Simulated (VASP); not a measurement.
Write the native input for VASP 6.6.1 that does the following.

```yaml
Task: relaxation of cell and atoms
Functional: PBE
Potentials_or_basis: VASP PAW PBE potentials, release 64 (Ge_d)
Cutoff: 600 eV
k_mesh: 14 × 14 × 8
Occupations: fermi-dirac, width 0.1 eV
Spin: no spin polarisation
Dipole_correction: no
Further_INCAR_settings: ALGO = Normal; EDIFF = 1e-07; IBRION = 2; EDIFFG = -0.005; NSW = 60; ISIF = 3
```

The structure of Ge lies in POSCAR:

```
Ge
1.0
    3.0031658500      0.0000000000      0.0000000000
   -1.5015829250      2.6008179178      0.0000000000
    0.0000000000      0.0000000000      4.8651286769
Ge
2
Direct
    0.3333333333      0.6666666667      0.2500000000
    0.6666666667      0.3333333333      0.7500000000
```

This isn't the form of Ge at room conditions, which is diamond.

The input as run:

INCAR

```
PREC     = Accurate       # precision mode
ENCUT    = 600            # plane-wave cutoff, eV
EDIFF    = 1E-7           # SCF threshold, eV
ISMEAR   = -1             # smearing method
SIGMA    = 0.1            # smearing width, eV
LREAL    = False          # projectors in reciprocal space
LASPH    = True           # aspherical terms in the spheres
NELM     = 100            # most SCF steps
ALGO     = Normal         # electronic algorithm
ISIF     = 3              # what is computed and relaxed
LWAVE    = False          # write WAVECAR
LCHARG   = False          # write CHGCAR
GGA      = PE             # functional
IBRION   = 2              # ionic algorithm
NSW      = 60             # ionic steps
EDIFFG   = -0.005         # ionic threshold
```

KPOINTS

```
regular mesh
0
Gamma
  14 14 8
```

Potentials or basis: VASP PAW PBE potentials, release 64 (Ge_d).

Launch:

```sh
$ cat potpaw_PBE.64/Ge_d/POTCAR > POTCAR
$ mpirun -np 1 vasp_std > vasp.out
```

Results of the run:

The relaxed volume is 19.40 Å³/atom, the relaxed cell is a = 2.969 Å, b = 2.969 Å, c = 5.083 Å, α = 90.00°, β = 90.00°, γ = 120.00° and the space group after relaxing (to 0.1 Å) is P6_3/mmc (No. 194). The energy gained by relaxing is 10.7 meV/atom. The ionic steps are 9. The pressure after relaxing is 0.0 GPa and the band gap on the k mesh is zero (bands 14 and 15 overlap by 9.63 eV).

Wall time 3.6 min on 1 thread of Intel(R) Xeon(R) Platinum 8488C (Sapphire Rapids), with other jobs on the host, peak memory 0.22 GiB.
